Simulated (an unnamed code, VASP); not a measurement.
**One calculation of Li4GeN2, two programs**

```
Li Ge N
1.0
     3.38395   -3.41858   -0.38937
     3.38395    3.41858   -0.38937
    -2.95766    0.00000    3.63628
Li Ge N
4 1 2
Direct
  0.00000 0.50000 0.50000
  0.50000 0.00000 0.50000
  0.50000 0.50000 0.50000
  0.00000 0.00000 0.50000
  0.00000 0.00000 0.00000
  0.00000 0.50000 0.00000
  0.50000 0.00000 0.00000
```

Alike in both runs: functional PBE; k mesh 3 × 3 × 3; occupations gaussian, width 0.15 eV; no spin polarisation.

The unnamed code relaxed the structure, and its values are those at the end. VASP's run is a single point on that final structure, the one shown.

|  | VASP | unnamed code |
| --- | --- | --- |
| version | VASP 6.6.1 | unnamed code |
| potentials or method | VASP PAW PBE potentials, release 64 (Li_sv, Ge_d, N) | scalar-relativistic, plane waves, PAW |
| plane-wave cutoff (eV) | 750 | 420 |
| valence electrons in the cell | 36 | 36 |

The unnamed code gave:

```
gap on the k mesh at the Fermi level (eV) : none
pressure (GPa)                            : 0.1
```

Q: Estimate VASP's values.

A: gap on the k mesh at the Fermi level (eV): none; pressure (GPa): -0.1.

A gap of «none» marks a metal or a gap that the smearing closes. The functional is the same, so the differences come from potentials, cutoffs and numerics.

The k mesh is coarse, so the values compare programs but aren't converged.

Cost of the runs:

|  | unnamed code | VASP |
| --- | --- | --- |
| wall time | 9.7 s | not given |
| run on | 1 thread | 1 core |
| processor | Intel Xeon 6975P-C (Granite Rapids) | Intel Xeon 8481C |
| launch command | `dft run input.yaml --threads 1 --pin off --max-ram 2560MiB --backend cpu --events-out ev --progress --plain --runs-dir out` | `mpirun -np 1 vasp_std > vasp.out` |

Each run was timed once on a shared host, so it is rough. The unnamed code's time covers its whole relaxation, of 9 steps. The unnamed code was a development build.
